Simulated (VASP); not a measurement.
A run of VASP 6.6.1:

Contents of POSCAR:

```
ZrO2
1.0
   -3.7285960000     -3.7285960000      0.0000000000
    3.7285960000     -3.7285960000      0.0000000000
    0.0000000000      0.0000000000      5.3802440000
Zr O
4 8
Direct
    0.5000000000      0.5000000000      0.0000000000
    0.0000000000      0.5000000000      0.5000000000
    0.0000000000      0.0000000000      0.0000000000
    0.5000000000      0.0000000000      0.5000000000
    0.2500000000      0.2500000000      0.2010000000
    0.2500000000      0.2500000000      0.7010000000
    0.2500000000      0.7500000000      0.2990000000
    0.2500000000      0.7500000000      0.7990000000
    0.7500000000      0.7500000000      0.2010000000
    0.7500000000      0.7500000000      0.7010000000
    0.7500000000      0.2500000000      0.2990000000
    0.7500000000      0.2500000000      0.7990000000
```

Contents of INCAR.step1:

```
SYSTEM = ZrO2
  ALGO = Normal
  EDIFF = 1E-5
  ENCUT = 490
  GGA = PE
  GGA_COMPAT = .FALSE.
  ISMEAR = -1
  ISYM = 0
  KPAR = 2
  LASPH = .TRUE.
  LCHARG = .FALSE.
  LREAL = .FALSE.
  LWAVE = .TRUE.
  MAXMIX = 40
  NBANDS = 60
  NCORE = 2
  NELM = 120
  NELMIN = 4
  PREC = Normal
  SIGMA = 0.3
```

INCAR.step2

```
SYSTEM = ZrO2
  ALGO = Normal
  EDIFF = 1E-5
  ENCUT = 490
  GGA_COMPAT = .FALSE.
  IBRION = 0
  ISIF = 2
  ISMEAR = -1
  ISTART = 1
  ISYM = 0
  KPAR = 2
  LANGEVIN_GAMMA = 20 20
  LASPH = .TRUE.
  LCHARG = .FALSE.
  LMIXTAU = .TRUE.
  LREAL = .FALSE.
  LWAVE = .FALSE.
  MAXMIX = 40
  MDALGO = 3
  METAGGA = R2SCAN
  NBANDS = 60
  NCORE = 2
  NELM = 120
  NELMIN = 4
  NSW = 40
  POTIM = 0.75
  PREC = Normal
  RANDOM_SEED = 57527 0 0
  SIGMA = 0.3
  TEBEG = 3500.0
  TEEND = 3500.0
```

File KPOINTS:

```
k-points
0
G
  2 2 2
  0 0 0
```

Potentials or basis: VASP PAW PBE potentials, release 64 (Zr_sv, O).

Launch:

```console
$ cat potpaw_PBE.64/Zr_sv/POTCAR potpaw_PBE.64/O/POTCAR > POTCAR
$ cp INCAR.step1 INCAR
$ mpirun -np 4 vasp_std > vasp.out
$ cp INCAR.step2 INCAR
$ mpirun -np 4 vasp_std > vasp.out
```

Hardware: 4 MPI ranks on Intel(R) Xeon(R) Platinum 8488C (Sapphire Rapids), with other jobs on the host.

Estimate the wall time of this run.

It took 32 min on 4 MPI ranks on Intel(R) Xeon(R) Platinum 8488C (Sapphire Rapids), with other jobs on the host, peak memory 0.2 GiB a rank. Counts: k points 8, ion steps 40.
